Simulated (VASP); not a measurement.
**B16H3N17: single point with PBE**

System: B16H3N17, a slab with vacuum.

```
CELL_PARAMETERS angstrom
10.04000 0.00000 0.00000
-5.02000 8.69490 0.00000
0.00000 0.00000 12.00000
ATOMIC_POSITIONS crystal
B 0.99239 0.99489 0.06207
B 0.99234 0.24485 0.06216
B 0.99236 0.49480 0.06220
B 0.99242 0.74485 0.06209
B 0.24258 0.99494 0.06176
B 0.24242 0.24486 0.06218
B 0.24239 0.49486 0.06233
B 0.24251 0.74494 0.06215
B 0.49247 0.99499 0.06233
B 0.49240 0.24471 0.06176
B 0.49236 0.49481 0.06227
B 0.49237 0.74495 0.06207
B 0.74227 0.99493 0.06170
B 0.74222 0.24469 0.06188
B 0.74231 0.49471 0.06201
B 0.74234 0.74486 0.06211
N 0.15905 0.07819 0.06205
N 0.15905 0.32819 0.06231
N 0.15905 0.57819 0.06228
N 0.15905 0.82819 0.06206
N 0.40902 0.07817 0.06107
N 0.40906 0.32817 0.06223
N 0.40905 0.57820 0.06236
N 0.40906 0.82822 0.06198
N 0.65908 0.07819 0.06096
N 0.65905 0.32819 0.06164
N 0.65904 0.57818 0.06218
N 0.65905 0.82819 0.06201
N 0.90905 0.07819 0.06202
N 0.90903 0.32817 0.06213
N 0.90905 0.57818 0.06214
N 0.90905 0.82818 0.06209
N 0.53112 0.06895 0.36730
H 0.56652 0.99854 0.40134
H 0.59204 0.17224 0.40716
H 0.41922 0.02505 0.39130
```

```
Program             : VASP 6.6.1
Task                : single point
Functional          : PBE
Potentials or basis : VASP PAW PBE potentials, release 64 (B, N, H)
Cutoff              : 520 eV
k mesh              : 1 × 1 × 1
Occupations         : gaussian, width 0.02 eV
Spin                : no spin polarisation
```

The largest force is 0.062 eV/Å and the band gap on the k mesh is 4.91 eV.

Forces on the atoms (eV/Å):
```
B   -0.002  0.003 -0.001
B   -0.003 -0.001  0.000
B    0.001 -0.004 -0.001
B    0.001  0.001  0.003
B    0.007  0.002 -0.001
B   -0.001 -0.001  0.001
B   -0.001 -0.001 -0.001
B    0.000  0.003 -0.001
B    0.006  0.016 -0.033
B    0.004 -0.016  0.020
B   -0.001 -0.001  0.000
B   -0.006  0.004  0.016
B   -0.013  0.016  0.007
B    0.004 -0.018 -0.005
B    0.002  0.002  0.001
B    0.003  0.000 -0.001
N   -0.001  0.000 -0.001
N    0.001  0.001  0.000
N    0.001  0.000  0.000
N   -0.002 -0.001  0.002
N   -0.011  0.007  0.003
N   -0.004  0.005 -0.010
N    0.001 -0.002 -0.007
N    0.003 -0.012  0.015
N    0.009 -0.001  0.000
N   -0.005  0.007  0.001
N   -0.001  0.000 -0.001
N    0.002 -0.007 -0.004
N    0.005 -0.002 -0.004
N    0.001  0.006  0.002
N   -0.002  0.001  0.000
N   -0.001 -0.002  0.000
N   -0.007 -0.009  0.061
H    0.009 -0.005 -0.020
H    0.002  0.011 -0.021
H   -0.004  0.000 -0.021
```

Levels at points of the mesh, in eV from the valence-band top:
```csv
k point,band 64,band 65,band 66,band 67,band 68,band 69,band 70,band 71,band 72,band 73
"(0.00, 0.00, 0.00)",-0.46,-0.27,-0.27,-0.26,0.00,4.91,5.42,5.42,5.42,6.01
```

It took 7.3 min on 1 thread of Intel Xeon 8259CL, with other jobs on the host, peak memory 1 GiB.

Caveat: the k points lie up to 0.72 Å⁻¹ apart; there is no dipole correction, which matters where the two faces differ.
